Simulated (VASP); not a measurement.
# C (R-3m) in VASP: further runs

C is run at these levels: LDA; tasks: relaxation of the atoms.

All numbers are computed with VASP 6.6.1; they aren't measurements. Logs are shortened: lines on timing, memory, paths and dates and some standing lists are left out, and cuts for length are marked.

### Step 1. The cell of the first run

Symmetry: R-3m, No. 166, trigonal system. The conventional cell has a = 2.522 Å, b = 2.522 Å, c = 6.112 Å, α = 90.00°, β = 90.00°, γ = 120.00°. C (site symmetry 3m) has 4 C at 1.53 to 1.54 Å within 2.0 Å.

### Step 2. Relaxation of the atoms, LDA (strained cell)

Input file INCAR:

```
ALGO = Normal ; EDIFF = 1E-7
EDIFFG = -0.002 ; ENCUT = 520
GGA = CA ; GGA_COMPAT = False
IBRION = 2 ; ISIF = 2
ISMEAR = 0 ; LASPH = True
LCHARG = False ; LREAL = False
LWAVE = False ; NELM = 120
NELMIN = 4 ; NSW = 60
PREC = Accurate ; SIGMA = 0.02
```

Input file KPOINTS:

```
k-points
0
Gamma
  9 9 9
```

Input file POSCAR:

```
C
1.0
   -0.0126259390      1.7707789792      1.7707789792
    1.7707789792     -0.0126259390      1.7707789792
    1.7707789792      1.7707789792     -0.0126259390
C
2
Direct
    0.0000388665      0.0000388665      0.0000388665
    0.2499611335      0.2499611335      0.2499611335
```

Potentials or basis: VASP PAW LDA potentials, release 64 (C).

On the command line:

```sh
$ cat potpaw_LDA.64/C/POTCAR > POTCAR
$ mpirun -np 1 vasp_std > vasp.out
```

OUTCAR:

```text
EDIFF = 1E-7
   EDIFFG = -0.002
   ENCUT = 520
   GGA = CA
   IBRION = 2
   ISIF = 2
   ISMEAR = 0
   LASPH = True
   LREAL = False
   NELM = 120
   NELMIN = 4
   NSW = 60
   PREC = Accurate

 ion  position               nearest neighbor table
   1  0.000  0.000  0.000-   2 1.53   2 1.54   2 1.54   2 1.54
   2  0.250  0.250  0.250-   1 1.53   1 1.54   1 1.54   1 1.54

  LATTYP: Found a trigonal (rhomboedric) cell.
 ALAT       =     2.5042914768
 COS(alpha) =     0.4928573109

  Lattice vectors:

 A1 = (  -0.0126259390,   1.7707789792,   1.7707789792)
 A2 = (   1.7707789792,  -0.0126259390,   1.7707789792)
 A3 = (   1.7707789792,   1.7707789792,  -0.0126259390)

Analysis of symmetry for initial positions (statically):
=====================================================================
 Subroutine PRICEL returns:
 Original cell was already a primitive cell.

 Routine SETGRP: Setting up the symmetry group for a
 trigonal (rhombohedral) supercell.

 Subroutine GETGRP returns: Found 12 space group operations
 (whereof  6 operations were pure point group operations)
 out of a pool of 12 trial point group operations.

The static configuration has the point symmetry C_3v.
 The point group associated with its full space group is D_3d.

Analysis of symmetry for dynamics (positions and initial velocities):
=====================================================================
 Subroutine PRICEL returns:
 Original cell was already a primitive cell.

 Routine SETGRP: Setting up the symmetry group for a
 trigonal (rhombohedral) supercell.

 Subroutine GETGRP returns: Found 12 space group operations
 (whereof  6 operations were pure point group operations)
 out of a pool of 12 trial point group operations.

The dynamic configuration has the point symmetry C_3v.
 The point group associated with its full space group is D_3d.

 Subroutine INISYM returns: Found 12 space group operations
 (whereof  6 operations are pure point group operations),
 and found     1 'primitive' translations

----------------------------------------------------------------------------------------

                                     Primitive cell

  volume of cell :      11.2239

  direct lattice vectors                    reciprocal lattice vectors
    -0.012625939  1.770778979  1.770778979    -0.279359486  0.281365669  0.281365669
     1.770778979 -0.012625939  1.770778979     0.281365669 -0.279359486  0.281365669
     1.770778979  1.770778979 -0.012625939     0.281365669  0.281365669 -0.279359486

  length of vectors
     2.504291477  2.504291477  2.504291477     0.486184124  0.486184124  0.486184124

  position of ions in fractional coordinates (direct lattice)
     0.000038866  0.000038866  0.000038866
     0.249961134  0.249961134  0.249961134

  ion indices of the primitive-cell ions
   primitive index   ion index
                 1           1
                 2           2

----------------------------------------------------------------------------------------

 KPOINTS: k-points

Automatic generation of k-mesh.
 Grid dimensions read from file:
 generate k-points for:    9    9    9

 Generating k-lattice:

  Cartesian coordinates                     Fractional coordinates (reciprocal lattice)
    -0.031039943  0.031262852  0.031262852     0.111111111  0.000000000 -0.000000000
     0.031262852 -0.031039943  0.031262852     0.000000000  0.111111111 -0.000000000
     0.031262852  0.031262852 -0.031039943     0.000000000  0.000000000  0.111111111

  Length of vectors
     0.054020458  0.054020458  0.054020458

  Shift w.r.t. Gamma in fractional coordinates (k-lattice)
     0.000000000  0.000000000  0.000000000

 Subroutine IBZKPT returns following result:
 ===========================================

 Found     85 irreducible k-points:

 Following reciprocal coordinates:
            Coordinates               Weight
  0.000000  0.000000  0.000000      1.000000
  0.111111  0.000000  0.000000      6.000000
  0.222222  0.000000  0.000000      6.000000
  0.333333 -0.000000 -0.000000      6.000000
  0.444444  0.000000  0.000000      6.000000
  0.111111  0.111111  0.000000      6.000000
[... 16 lines left out ...]
 -0.333333  0.333333  0.000000      6.000000
  0.444444  0.444444  0.000000      6.000000
 [... further k-points ...]
   k-points           NKPTS =     85   k-points in BZ     NKDIM =     85   number of bands    NBANDS=      8
   number of dos      NEDOS =    301   number of ions     NIONS =      2
   total plane-waves  NPLWV =   8000
   dimension x,y,z NGX =    20 NGY =   20 NGZ =   20
   dimension x,y,z NGXF=    40 NGYF=   40 NGZF=   40
   ions per type =               2
   NGX,Y,Z   is equivalent  to a cutoff of  13.28, 13.28, 13.28 a.u.
   NGXF,Y,Z  is equivalent  to a cutoff of  26.55, 26.55, 26.55 a.u.
 SYSTEM =  unknown system
   PREC   = accura    normal or accurate (medium, high low for compatibility)
   ISTART =      0    job   : 0-new  1-cont  2-samecut
   ICHARG =      2    charge: 1-file 2-atom 10-const
   ISPIN  =      1    spin polarized calculation?
   LNONCOLLINEAR =      F non collinear calculations
   LSORBIT =      F    spin-orbit coupling
   LASPH  =      T    aspherical Exc in radial PAW
   ENCUT  =  520.0 eV  38.22 Ry    6.18 a.u.   4.66  4.66  4.66*2*pi/ulx,y,z
   NELM   =    120;   NELMIN=  4; NELMDL= -5     # of ELM steps
   EDIFF  = 0.1E-06   stopping-criterion for ELM
   LREAL  =      F    real-space projection
   EDIFFG = -.2E-02   stopping-criterion for IOM
   NSW    =     60    number of steps for IOM
   IBRION =      2    ionic relax: 0-MD 1-quasi-New 2-CG
   NFREE  =      1    steps in history (QN), initial steepest desc. (CG)
   ISIF   =      2    stress and relaxation
   ISYM   =      2    0-nonsym 1-usesym 2-fastsym
   POTIM  = 0.5000    time-step for ionic-motion
   TEBEG  =    0.0;   TEEND  =   0.0 temperature during run
   PSTRESS=    0.0 pullay stress
   NELECT =       8.0000    total number of electrons
   NUPDOWN=      -1.0000    fix difference up-down
   EMIN   =  10.00;   EMAX   =-10.00  energy-range for DOS
   EFERMI =   0.00;   METHOD = LEGACY
   ISMEAR =     0;   SIGMA  =   0.02  broadening in eV -4-tet -1-fermi 0-gaus
   EFERMI_NEDOS =   21; number of points for ismear=-14 and -15
   IALGO  =     38    algorithm
   IMIX   =      4    mixing-type and parameters
     AMIX     =   0.40;   BMIX     =  1.00
     AMIX_MAG =   1.60;   BMIX_MAG =  1.00
  volume/ion in A,a.u.               =       5.61        37.87
  Fermi-wavevector in a.u.,A,eV,Ry     =   1.462369  2.763477 29.096389  2.138524
  Thomas-Fermi vector in A             =   2.578591
   LORBIT       =      0    0 simple, 1 ext, 2 COOP (PROOUT), +10 PAW based schemes
   GGA     = CA    functional components
   LHFCALC =     F    Hartree Fock is set to
   AEXX    =    0.0000 exact exchange contribution
   IVDW    =     0    specifies the selected vdW correction
   LEPSILON=     F    determine dielectric tensor
   LRPA    =     F    only Hartree local field effects (RPA)
 conjugate gradient relaxation of ions
 non-spin polarized calculation
 Gauss-broadening in eV      SIGMA  =   0.02
  energy-cutoff  :      520.00
  volume of cell :       11.22
 maximum number of plane-waves:       310
   NGX =  9   NGY =  9   NGZ =  9

--------------------------------------- Ionic step        1  -------------------------------------------

 number of electron       7.9999999 magnetization

 Free energy of the ion-electron system (eV)
  ---------------------------------------------------
  ext. energy  EPLUGINS =         0.00000000
  ---------------------------------------------------
  free energy    TOTEN  =       -20.23866157 eV

  energy without entropy =      -20.23866157  energy(sigma->0) =      -20.23866157

------------------------ aborting loop because EDIFF is reached ----------------------------------------

  FORCE on cell =-STRESS in cart. coord.  units (eV):
  Direction    XX          YY          ZZ          XY          YZ          ZX
  --------------------------------------------------------------------------------------
  -------------------------------------------------------------------------------------
  Total       -0.4881908     -0.4881908     -0.4881908      0.2899986      0.2899986      0.2899986
  in kB      -69.6878365    -69.6878365    -69.6878365     41.3964628     41.3964628     41.3964628
  external PRESSURE =     -69.6878365 kB  Pullay stress =       0.0000000 kB
[... 57 lines left out ...]
  energy  without entropy=      -20.2382948070  energy(sigma->0) =      -20.23829481

--------------------------------------- Ionic step        3  -------------------------------------------

 number of electron       7.9999999 magnetization

 Free energy of the ion-electron system (eV)
  ---------------------------------------------------
  ext. energy  EPLUGINS =         0.00000000
  ---------------------------------------------------
  free energy    TOTEN  =       -20.23871920 eV

  energy without entropy =      -20.23871920  energy(sigma->0) =      -20.23871920

 E-fermi :  10.0916     XC(G=0): -13.5510

 val. band max:        9.9013830501   @ k =   0.0000   0.0000   0.0000
 cond. band min:      14.0255597552   @ k =   0.3333   0.3333  -0.0000
 fundamental gap:      4.1241767052
 Fermi energy:        10.0915845647

 k-point     1 :       0.0000    0.0000    0.0000
  band No.  band energies     occupation
      1     -11.5812      2.00000
      2       9.8685      2.00000
      3       9.8685      2.00000
      4       9.9014      2.00000
      5      15.3528      0.00000
      6      15.3528      0.00000
      7      15.6447      0.00000
      8      23.6897      0.00000
[... 243 lines left out ...]
 k-point    24 :       0.4444    0.4444    0.0000
  band No.  band energies     occupation
      1      -4.5357      2.00000
      2      -0.9642      2.00000
      3       3.5614      2.00000
      4       3.7150      2.00000
      5      14.1816      0.00000
      6      15.3042      0.00000
      7      26.2811      0.00000
      8      26.3075      0.00000

 [... further k-points ...]

------------------------ aborting loop because EDIFF is reached ----------------------------------------

  FORCE on cell =-STRESS in cart. coord.  units (eV):
  Direction    XX          YY          ZZ          XY          YZ          ZX
  --------------------------------------------------------------------------------------
  -------------------------------------------------------------------------------------
  Total       -0.4893388     -0.4893388     -0.4893388      0.2855116      0.2855116      0.2855116
  in kB      -69.8517100    -69.8517100    -69.8517100     40.7559548     40.7559548     40.7559548
  external PRESSURE =     -69.8517100 kB  Pullay stress =       0.0000000 kB
[... 17 lines left out ...]
  FREE ENERGIE OF THE ION-ELECTRON SYSTEM (eV)
  ---------------------------------------------------
  free  energy   TOTEN  =       -20.2387191999 eV

  energy  without entropy=      -20.2387191999  energy(sigma->0) =      -20.23871920

 reached required accuracy - stopping structural energy minimisation
```

Wall time 12 s (1 thread of Intel Xeon 8481C, shared host); peak memory 0.11 GiB.

What came out:

```
Free energy               : -20.2387 eV
Energy gained by relaxing : 0.0 meV/atom
Ionic steps               : 3
Pressure after relaxing   : -7.0 GPa
Band gap on the k mesh    : 4.12 eV (least direct gap 5.45 eV)
```

Final structure:
```
C
1.0
    -0.01263    1.77078    1.77078
     1.77078   -0.01263    1.77078
     1.77078    1.77078   -0.01263
C
2
Direct
  0.99990 0.99990 0.99990
  0.25010 0.25010 0.25010
```

Caveat: the cell differs from its parent crystal (strained cell).

### Step 3. Relaxation of the atoms, LDA (strained cell)

Input file INCAR:

```
SYSTEM = C
PREC = Accurate
ENCUT = 520
EDIFF = 1E-7
ISMEAR = 0
SIGMA = 0.02
LREAL = .False.
LASPH = .True.
NELM = 120
ALGO = Normal
ISIF = 2
LWAVE = .False.
LCHARG = .False.
IBRION = 2
NSW = 60
EDIFFG = -0.002
GGA_COMPAT = .False.
NELMIN = 4
```

Input file KPOINTS:

```
regular mesh
0
Gamma
  9 9 9
  0 0 0
```

Input file POSCAR:

```
C
1.0
   -0.0130905857      1.7703143325      1.7703143325
    1.7703143325     -0.0130905857      1.7703143325
    1.7703143325      1.7703143325     -0.0130905857
C
2
Direct
   -0.0000942542     -0.0000942542     -0.0000942542
    0.2500942542      0.2500942542      0.2500942542
```

Potentials or basis: VASP PAW LDA potentials, release 64 (C).

On the command line:

```sh
$ cat potpaw_LDA.64/C/POTCAR > POTCAR
$ mpirun -np 1 vasp_std > vasp.out
```

OUTCAR:

```text
SYSTEM = C
   PREC = Accurate
   ENCUT = 520
   EDIFF = 1E-7
   ISMEAR = 0
   LREAL = .False.
   LASPH = .True.
   NELM = 120
   ISIF = 2
   IBRION = 2
   NSW = 60
   EDIFFG = -0.002
   NELMIN = 4

 ion  position               nearest neighbor table
   1  1.000  1.000  1.000-   2 1.53   2 1.54   2 1.54   2 1.54
   2  0.250  0.250  0.250-   1 1.53   1 1.54   1 1.54   1 1.54

  LATTYP: Found a trigonal (rhomboedric) cell.
 ALAT       =     2.5036367618
 COS(alpha) =     0.4925920349

  Lattice vectors:

 A1 = (  -0.0130905857,   1.7703143325,   1.7703143325)
 A2 = (   1.7703143325,  -0.0130905857,   1.7703143325)
 A3 = (   1.7703143325,   1.7703143325,  -0.0130905857)

Analysis of symmetry for initial positions (statically):
=====================================================================
[... 262 lines left out ...]
 Fermi energy:        10.1001507885

 k-point     1 :       0.0000    0.0000    0.0000
  band No.  band energies     occupation
      1     -11.5807      2.00000
      2       9.8739      2.00000
      3       9.8739      2.00000
      4       9.9081      2.00000
      5      15.3561      0.00000
      6      15.3561      0.00000
      7      15.6584      0.00000
      8      23.7054      0.00000
[... 243 lines left out ...]
 k-point    24 :       0.4444    0.4444    0.0000
  band No.  band energies     occupation
      1      -4.5332      2.00000
      2      -0.9607      2.00000
      3       3.5620      2.00000
      4       3.7215      2.00000
      5      14.1869      0.00000
      6      15.3125      0.00000
      7      26.2916      0.00000
      8      26.3194      0.00000

 [... further k-points ...]

------------------------ aborting loop because EDIFF is reached ----------------------------------------

  FORCE on cell =-STRESS in cart. coord.  units (eV):
  Direction    XX          YY          ZZ          XY          YZ          ZX
  --------------------------------------------------------------------------------------
  -------------------------------------------------------------------------------------
  Total       -0.4766861     -0.4766861     -0.4766861      0.2962896      0.2962896      0.2962896
  in kB      -68.0724584    -68.0724584    -68.0724584     42.3112008     42.3112008     42.3112008
  external PRESSURE =     -68.0724584 kB  Pullay stress =       0.0000000 kB
[... 17 lines left out ...]
  FREE ENERGIE OF THE ION-ELECTRON SYSTEM (eV)
  ---------------------------------------------------
  free  energy   TOTEN  =       -20.2386744255 eV

  energy  without entropy=      -20.2386744255  energy(sigma->0) =      -20.23867443

 reached required accuracy - stopping structural energy minimisation
```

CONTCAR:

```text
C
   1.00000000000000
    -0.0130905857000000    1.7703143324999999    1.7703143324999999
     1.7703143324999999   -0.0130905857000000    1.7703143324999999
     1.7703143324999999    1.7703143324999999   -0.0130905857000000
  C
     2
Direct
     0.9998925905677092    0.9998925905677092    0.9998925905677092
     0.2501074094322909    0.2501074094322909    0.2501074094322909

  0.00000000E+00  0.00000000E+00  0.00000000E+00
  0.00000000E+00  0.00000000E+00  0.00000000E+00
```

Wall time 12 s (1 thread of Intel Xeon 8481C, shared host); peak memory 0.11 GiB.

What came out:

```yaml
Free_energy: -20.2387 eV
Energy_gained_by_relaxing: 0.0 meV/atom
Ionic_steps: 3
Pressure_after_relaxing: -6.8 GPa
Band_gap_on_the_k_mesh: 4.12 eV (least direct gap 5.45 eV)
```

Final structure:
```
CELL_PARAMETERS angstrom
-0.01309 1.77031 1.77031
1.77031 -0.01309 1.77031
1.77031 1.77031 -0.01309
ATOMIC_POSITIONS crystal
C 0.99989 0.99989 0.99989
C 0.25011 0.25011 0.25011
```

Caveat: the cell differs from its parent crystal (strained cell). A k mesh can miss the band edges.
